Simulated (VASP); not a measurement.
Set up this calculation in VASP 6.6.1, as the native input.

* Task: single point
* Functional: PBE
* Potentials or basis: VASP PAW PBE potentials, release 64 (Ca_sv, Al, Br, Cl)
* Cutoff: 500 eV
* k mesh: 4 × 4 × 4
* Occupations: gaussian, width 0.2 eV
* Spin: no spin polarisation
* Dipole correction: no
* Further INCAR settings: ALGO = Normal; EDIFF = 1e-06; NBANDS = 30

The structure of CaAlBrCl3 lies in POSCAR:

```
CaAlBrCl3
1.0
   -2.7878605056      2.7878605056      6.0439125733
    2.7878605056     -2.7878605056      6.0439125733
    2.7878605056      2.7878605056     -6.0439125733
Ca Al Br Cl
1 1 1 3
Direct
    0.2500000000      0.7500000000      0.5000000000
    0.7500000000      0.2500000000      0.5000000000
    0.0000000000      0.0000000000      0.0000000000
    0.7444421705      0.7444421705      0.0000000000
    0.2555578295      0.2555578295      0.0000000000
    0.5000000000      0.5000000000      0.0000000000
```

The cell was generated, and may not be a known phase.

These files were run (other wordings do the same):

INCAR

```
PREC = Accurate
ENCUT = 500
EDIFF = 1E-6
ISMEAR = 0
SIGMA = 0.2
LREAL = False
LASPH = True
NELM = 120
ALGO = Normal
ISIF = 2
LWAVE = False
LCHARG = False
GGA = PE
NBANDS = 30
GGA_COMPAT = False
```

KPOINTS

```
regular mesh
0
Gamma
  4 4 4
```

Potentials or basis: VASP PAW PBE potentials, release 64 (Ca_sv, Al, Br, Cl).

Launch:

```console
$ cat potpaw_PBE.64/Ca_sv/POTCAR potpaw_PBE.64/Al/POTCAR potpaw_PBE.64/Br/POTCAR potpaw_PBE.64/Cl/POTCAR > POTCAR
$ mpirun -np 1 vasp_std > vasp.out
```

It gave:

```json
{"Pressure": "-0.1 GPa", "Band gap on the k mesh": "zero (an odd number of electrons rules out a gap without spin polarisation)"}
```

Caveat: an odd number of electrons without spin polarisation forces a metal; a magnetic or distorted state may lie lower.

Run time: 2.3 min on 1 thread of Intel Xeon 8481C (shared host), peak memory 0.44 GiB.
